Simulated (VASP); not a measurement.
Input of a VASP 6.6.1 run:

Contents of INCAR:

```
SYSTEM = MoAs3
PREC     = Accurate       ! precision mode
ENCUT    = 400            ! plane-wave cutoff, eV
EDIFF    = 1E-6           ! SCF threshold, eV
ISMEAR   = 1              ! smearing method
SIGMA    = 0.15           ! smearing width, eV
LREAL    = .False.        ! projectors in reciprocal space
LASPH    = .True.         ! aspherical terms in the spheres
NELM     = 120            ! most SCF steps
ALGO     = Normal         ! electronic algorithm
ISIF     = 2              ! what is computed and relaxed
LWAVE    = .False.        ! write WAVECAR
LCHARG   = .True.         ! write CHGCAR
GGA      = PE             ! functional
LELF     = .True.         ! ELF
LVHAR    = .True.       
NBANDS   = 39             ! bands
GGA_COMPAT= .False.
```

File KPOINTS:

```
regular mesh
0
Gamma
  3 3 3
  0 0 0
```

POSCAR

```
MoAs3
1.0
    4.8695790000      0.6187630000      0.7143770000
    0.8850300000      5.8109990000     -0.1903820000
    0.7561850000     -0.8840800000      5.7373330000
Mo As
2 6
Direct
    0.9162550774      0.9366346628      0.0716844964
    0.1360041555      0.3180009036      0.3090628359
    0.4062114964      0.8421247498      0.3167470398
    0.7941150716      0.7552666342      0.6455090945
    0.1224254899      0.2947870491      0.8316946557
    0.6653310907      0.1774867168      0.5540464616
    0.3415877506      0.6150850775      0.6443247576
    0.5564994989      0.4441893381      0.9913934248
```

Potentials or basis: VASP PAW PBE potentials, release 64 (Mo_sv, As).

The run is started by

```console
$ cat potpaw_PBE.64/Mo_sv/POTCAR potpaw_PBE.64/As/POTCAR > POTCAR
$ mpirun -np 1 vasp_std > vasp.out
```

Q: What does it give for the band gap on the k mesh?

A: Zero (bands 29 and 30 overlap by 0.11 eV).

Q: Predict the largest force.

A: 2.899 eV/Å.

Stress tensor (GPa, compression positive):
```
 0.60 -0.02  1.27
-0.02 -1.87 -1.27
 1.27 -1.27 -5.46
```

Caveat: the k points lie up to 0.46 Å⁻¹ apart.

Run time: the PBE single point behind this (8 atoms in its input) took 78 s of wall time on one MPI rank of Intel Xeon 8481C. The host was shared with other jobs.
